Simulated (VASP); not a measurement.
# CsH in VASP: notebook, part 2 of 2

VASP 6.6.1. Earlier steps stand in the parts before.

## Step 4: Single point, r2SCAN

This run uses another cell than the first one, of 39.21 Å³/atom, 0.988 times its volume.

Contents of POSCAR:

```
CsH
1.0
    5.3394202416      0.0000000000      0.0000000000
   -2.6697101208      4.6240735707      0.0000000000
    0.0000000000      0.0000000000      6.3516047430
Cs H
2 2
Direct
    0.3333333333      0.6666666667     -0.0624994628
    0.6666666667      0.3333333333      0.4375005372
    0.3333333333      0.6666666667      0.4374994628
    0.6666666667      0.3333333333      0.9374994628
```

Contents of INCAR.step1:

```
ALGO = Normal
EDIFF = 1E-4
ENCUT = 520
GGA = PE
ISMEAR = -1
LASPH = T
LCHARG = F
LREAL = F
LWAVE = T
NBANDS = 18
NELM = 100
PREC = Accurate
SIGMA = 0.02
```

Contents of INCAR.step2:

```
ALGO = Normal
EDIFF = 1E-7
ENCUT = 520
ISIF = 2
ISMEAR = -1
ISTART = 1
LASPH = T
LCHARG = T
LELF = T
LMIXTAU = T
LREAL = F
LVHAR = T
LWAVE = F
METAGGA = R2SCAN
NBANDS = 18
NELM = 100
PREC = Accurate
SIGMA = 0.02
```

Contents of KPOINTS:

```
k-points
0
Gamma
  6 6 4
```

Potentials or basis: VASP PAW PBE potentials, release 64 (Cs_sv, H).

Run with:

```console
> cat potpaw_PBE.64/Cs_sv/POTCAR potpaw_PBE.64/H/POTCAR > POTCAR
> cp INCAR.step1 INCAR
> mpirun -np 1 vasp_std > vasp.out
> cp INCAR.step2 INCAR
> mpirun -np 1 vasp_std > vasp.out
```

OUTCAR:

```text
EDIFF = 1E-7
   ENCUT = 520
   ISIF = 2
   ISMEAR = -1
   ISTART = 1
   LASPH = T
   LREAL = F
   METAGGA = R2SCAN
   NELM = 100
   PREC = Accurate

 ion  position               nearest neighbor table
   1  0.333  0.667  0.938-
   2  0.667  0.333  0.438-
   3  0.333  0.667  0.437-
   4  0.667  0.333  0.937-

  LATTYP: Found a hexagonal cell.
 ALAT       =     5.3394202416
 C/A-ratio  =     1.1895682407

  Lattice vectors:

 A1 = (   5.3394202416,   0.0000000000,   0.0000000000)
 A2 = (  -2.6697101208,   4.6240735707,   0.0000000000)
 A3 = (   0.0000000000,   0.0000000000,   6.3516047430)

Analysis of symmetry for initial positions (statically):
=====================================================================
 Subroutine PRICEL returns:
 Original cell was already a primitive cell.

 Routine SETGRP: Setting up the symmetry group for a
[... 165 lines left out ...]
  ---------------------------------------------------
  free energy    TOTEN  =       -57.81098132 eV

  energy without entropy =      -57.81098132  energy(sigma->0) =      -57.81098132

 E-fermi :  -0.4387     XC(G=0):  -6.6436

 val. band max:       -0.8600770899   @ k =   0.3333   0.3333   0.5000
 cond. band min:       2.3385807595   @ k =   0.3333   0.0000   0.2500
 fundamental gap:      3.1986578494
 Fermi energy:        -0.4387266471

 k-point     1 :       0.0000    0.0000    0.0000
  band No.  band energies     occupation
      1     -22.7345      2.00000
      2     -22.6359      2.00000
      3      -9.4648      2.00000
      4      -9.2069      2.00000
      5      -9.2069      2.00000
      6      -8.9970      2.00000
[... 418 lines left out ...]
      5      -9.2016      2.00000
      6      -9.2016      2.00000
[... 10 lines left out ...]
     17       5.7004      0.00000
     18       5.7004      0.00000

------------------------ aborting loop because EDIFF is reached ----------------------------------------

  FORCE on cell =-STRESS in cart. coord.  units (eV):
  Direction    XX          YY          ZZ          XY          YZ          ZX
  --------------------------------------------------------------------------------------
  -------------------------------------------------------------------------------------
  Total        0.0092044      0.0092044      0.0216974      0.0000000      0.0000000      0.0000000
  in kB        0.0940378      0.0940378      0.2216742      0.0000000      0.0000000      0.0000000
  external PRESSURE =       0.1365832 kB  Pullay stress =       0.0000000 kB

 VOLUME and BASIS-vectors are now :
 -----------------------------------------------------------------------------
  energy-cutoff  :      520.00
  volume of cell :      156.82
      direct lattice vectors                 reciprocal lattice vectors
     5.339420242  0.000000000  0.000000000     0.187286251  0.108129767  0.000000000
    -2.669710121  4.624073571  0.000000000     0.000000000  0.216259535  0.000000000
     0.000000000  0.000000000  6.351604743     0.000000000  0.000000000  0.157440527

 POSITION                                       TOTAL-FORCE (eV/Angst)
 -----------------------------------------------------------------------------------
     -0.00000      3.08272      5.95463        -0.000000     -0.000000     -0.000000
      2.66971      1.54136      2.77883         0.000000      0.000000     -0.000000
     -0.00000      3.08272      2.77882         0.000000     -0.000000     -0.000000
      2.66971      1.54136      5.95463         0.000000     -0.000000      0.000000
 -----------------------------------------------------------------------------------
    total drift:                               -0.000000      0.000000      0.000598

  FREE ENERGIE OF THE ION-ELECTRON SYSTEM (eV)
  ---------------------------------------------------
  free  energy   TOTEN  =       -57.8109813225 eV

  energy  without entropy=      -57.8109813225  energy(sigma->0) =      -57.81098132
```

OSZICAR.step1:

```text
N       E                     dE             d eps       ncg     rms          rms(c)
DAV:   1     0.128912994103E+03    0.12891E+03   -0.74341E+03   756   0.869E+02
DAV:   2     0.354155366063E+01   -0.12537E+03   -0.12074E+03   966   0.158E+02
DAV:   3    -0.107620311177E+02   -0.14304E+02   -0.14275E+02   888   0.618E+01
DAV:   4    -0.109506570080E+02   -0.18863E+00   -0.18859E+00   996   0.841E+00
DAV:   5    -0.109519548065E+02   -0.12978E-02   -0.12977E-02   986   0.664E-01    0.558E+00
DAV:   6    -0.931033497595E+01    0.16416E+01   -0.19260E+00   800   0.385E+00    0.237E+00
DAV:   7    -0.894528905749E+01    0.36505E+00   -0.22571E+00   802   0.363E+00    0.110E+00
DAV:   8    -0.903252518350E+01   -0.87236E-01   -0.26413E-01   790   0.168E+00    0.717E-01
DAV:   9    -0.901214154147E+01    0.20384E-01   -0.12973E-01   818   0.980E-01    0.131E-01
DAV:  10    -0.901617948866E+01   -0.40379E-02   -0.15281E-02   838   0.397E-01    0.260E-01
DAV:  11    -0.901499437064E+01    0.11851E-02   -0.28009E-03   788   0.171E-01    0.106E-01
DAV:  12    -0.901465085761E+01    0.34351E-03   -0.20659E-03   796   0.124E-01    0.704E-03
DAV:  13    -0.901466412827E+01   -0.13271E-04   -0.75579E-05   652   0.340E-02
   1 F= -.90146641E+01 E0= -.90146641E+01  d E =-.448907E-11
```

Wall time 2.3 min (1 thread of AMD EPYC 9R45 (Zen 5), shared host); peak memory 0.28 GiB.

Results:

```
Free energy            : -57.8110 eV
Pressure               : 0.0 GPa
Band gap on the k mesh : 3.20 eV, indirect (least direct gap 3.37 eV)
```

Levels at points of the mesh, in eV from the valence-band top:
| k point | band 8 | band 9 | band 10 | band 11 | band 12 | band 13 |
| --- | --- | --- | --- | --- | --- | --- |
| (0.00, 0.00, 0.00) | -7.97 | -1.25 | -0.78 | 4.37 | 4.90 | 4.90 |
| (0.50, 0.00, 0.00) | -8.12 | -0.55 | -0.45 | 3.23 | 4.26 | 5.03 |
| (0.00, 0.00, 0.50) | -8.24 | -0.57 | -0.57 | 4.52 | 4.52 | 4.69 |
| (0.50, 0.00, 0.50) | -8.07 | -0.08 | -0.08 | 3.29 | 3.29 | 5.32 |

Caveat: the PAW data sets were made with another functional, which shifts forces and pressure a little; spin-orbit coupling is left out, which moves the levels of the heavy elements.

## Step 5: Relaxation of cell and atoms, r2SCAN

Contents of POSCAR:

```
CsH
1.0
    5.3498217382      0.0000000000      0.0000000000
   -2.6749108691      4.6330815310      0.0000000000
    0.0000000000      0.0000000000      6.4062056747
Cs H
2 2
Direct
    0.3333333333      0.6666666667     -0.0624858665
    0.6666666667      0.3333333333      0.4375141335
    0.3333333333      0.6666666667      0.4374858665
    0.6666666667      0.3333333333      0.9374858665
```

Contents of INCAR.step1:

```
PREC = Accurate ; ENCUT = 600
ISMEAR = -1 ; SIGMA = 0.02
LREAL = False ; LASPH = True
NELM = 100 ; GGA = PE
ALGO = Normal ; EDIFF = 1E-4
LWAVE = True ; LCHARG = False
```

Contents of INCAR.step2:

```
PREC = Accurate ; ENCUT = 600
EDIFF = 1E-6 ; ISMEAR = -1
SIGMA = 0.02 ; LREAL = False
LASPH = True ; NELM = 100
ALGO = Normal ; ISIF = 3
LWAVE = False ; LCHARG = False
METAGGA = R2SCAN ; LMIXTAU = True
IBRION = 2 ; NSW = 80
EDIFFG = -0.005 ; ISTART = 1
```

Contents of KPOINTS:

```
regular mesh
0
Gamma
  6 6 4
```

Run with:

```console
> cat potpaw_PBE.64/Cs_sv/POTCAR potpaw_PBE.64/H/POTCAR > POTCAR
> cp INCAR.step1 INCAR
> mpirun -np 1 vasp_std > vasp.out
> cp INCAR.step2 INCAR
> mpirun -np 1 vasp_std > vasp.out
```

It took 8.1 min on 1 thread of Intel Xeon Platinum 8559C (Emerald Rapids), shared host; peak memory 0.41 GiB.

It converged, with:

```
Free energy                            : -57.8112 eV
Relaxed volume                         : 39.35 Å³/atom
Relaxed cell                           : a = 5.344 Å, b = 5.344 Å, c = 6.364 Å, α = 90.00°, β = 90.00°, γ = 120.00°
Space group after relaxing (to 0.05 Å) : P6_3/mmc (No. 194)
Energy gained by relaxing              : 0.1 meV/atom
Ionic steps                            : 5
Pressure after relaxing                : 0.0 GPa
Band gap on the k mesh                 : 3.20 eV, indirect (least direct gap 3.37 eV)
```

Step by step:
```tsv
step	energy change (eV)	largest force (eV/Å)	pressure (GPa)	volume (Å³)
1	0.0000	0.0001	-0.06	158.79
2	-0.0002	0.0000	-0.04	158.44
3	-0.0004	0.0000	-0.03	158.02
4	-0.0005	0.0000	0.02	157.18
5	-0.0005	0.0000	0.01	157.41
```

Final structure:
```xyz
4
Lattice="5.3441 0.0000 0.0000 -2.6721 4.6282 0.0000 0.0000 0.0000 6.3643" Properties=species:S:1:pos:R:3 pbc="T T T"
Cs    0.0000    3.0854    5.9666
Cs    2.6721    1.5427    2.7845
H     0.0000    3.0854    2.7843
H     2.6721    1.5427    5.9664
```

Levels at points of the mesh, in eV from the valence-band top:
| k point | band 8 | band 9 | band 10 | band 11 | band 12 | band 13 |
| --- | --- | --- | --- | --- | --- | --- |
| (0.00, 0.00, 0.00) | -7.98 | -1.24 | -0.77 | 4.37 | 4.91 | 4.91 |
| (0.50, 0.00, 0.00) | -8.12 | -0.55 | -0.44 | 3.23 | 4.26 | 5.03 |
| (0.00, 0.00, 0.50) | -8.24 | -0.57 | -0.57 | 4.52 | 4.52 | 4.69 |
| (0.50, 0.00, 0.50) | -8.07 | -0.08 | -0.08 | 3.29 | 3.29 | 5.32 |

Caveat: the PAW data sets were made with another functional, which shifts forces and pressure a little; spin-orbit coupling is left out, which moves the levels of the heavy elements.

## Step 6: Summary

| task | level | cell | cutoff (eV) | smearing | gap on the mesh (eV) | pressure (GPa) |
| --- | --- | --- | --- | --- | --- | --- |
| single point | PBE | a = 5.350, b = 5.350, c = 6.406 Å, angles 90.0, 90.0, 120.0°, 4 atoms | 520 | fermi-dirac 0.02 eV | 2.97 | 0.0 |
| single point | r2SCAN | a = 5.339, b = 5.339, c = 6.352 Å, angles 90.0, 90.0, 120.0°, 4 atoms | 520 | gaussian 0.01 eV | 3.20 | 0.0 |
| single point | r2SCAN | a = 5.339, b = 5.339, c = 6.352 Å, angles 90.0, 90.0, 120.0°, 4 atoms | 520 | fermi-dirac 0.02 eV | 3.20 | 0.0 |
| relaxation of cell and atoms | r2SCAN | relaxed from a = 5.350, b = 5.350, c = 6.406 Å, angles 90.0, 90.0, 120.0°, 4 atoms | 600 | fermi-dirac 0.02 eV | 3.20 | 0.0 |

Alike in all rows: potentials or basis VASP PAW PBE potentials, release 64 (Cs_sv, H); no spin polarisation; k mesh 6 × 6 × 4.

Caveats: spin-orbit coupling is left out, which moves the levels of the heavy elements; the PAW data sets were made with another functional, which shifts forces and pressure a little (some runs).

Absolute energies hang on the potentials; compare differences alone.
